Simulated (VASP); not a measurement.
## TeWSe: single point with PBEsol+D4

TeWSe, a slab with vacuum:

```
Se W Te
1.0
     3.30337    0.00000    0.00000
    -1.65168    2.86080    0.00000
     0.00000    0.00000   25.04000
Se W Te
1 1 1
Direct
  0.33333 0.66667 0.55556
  0.66667 0.33333 0.62132
  0.33333 0.66667 0.69707
```

```json
{
  "Program": "VASP 6.6.1",
  "Task": "single point",
  "Functional": "PBEsol",
  "Dispersion": "D4",
  "Potentials or basis": "VASP PAW PBE potentials, release 64 (Se, W_sv, Te)",
  "Cutoff": "400 eV",
  "k mesh": "12 × 12 × 1",
  "Occupations": "gaussian, width 0.04 eV",
  "Spin": "no spin polarisation"
}
```

* Largest force: 0.066 eV/Å
* Band gap on the k mesh: 1.45 eV (least direct gap 1.81 eV)
* Dispersion energy per atom: -0.220 eV

Forces on the atoms (eV/Å):
```
Se   0.000  0.000 -0.051
W    0.000  0.000 -0.016
Te   0.000  0.000  0.066
```

Levels at points of the mesh, in eV from the valence-band top:
| k point | band 10 | band 11 | band 12 | band 13 | band 14 | band 15 | band 16 | band 17 |
| --- | --- | --- | --- | --- | --- | --- | --- | --- |
| (0.00, 0.00, 0.00) | -1.99 | -0.57 | -0.57 | -0.50 | 3.22 | 3.22 | 3.96 | 4.20 |
| (0.50, 0.00, 0.00) | -2.64 | -2.15 | -0.97 | -0.23 | 2.36 | 2.58 | 3.63 | 4.34 |

It took 97 s on 1 thread of Intel Xeon 8481C, with other jobs on the host, peak memory 0.34 GiB.

Caveat: the PAW data sets were made with another functional, which shifts forces and pressure a little; spin-orbit coupling is left out, which moves the levels of the heavy elements.
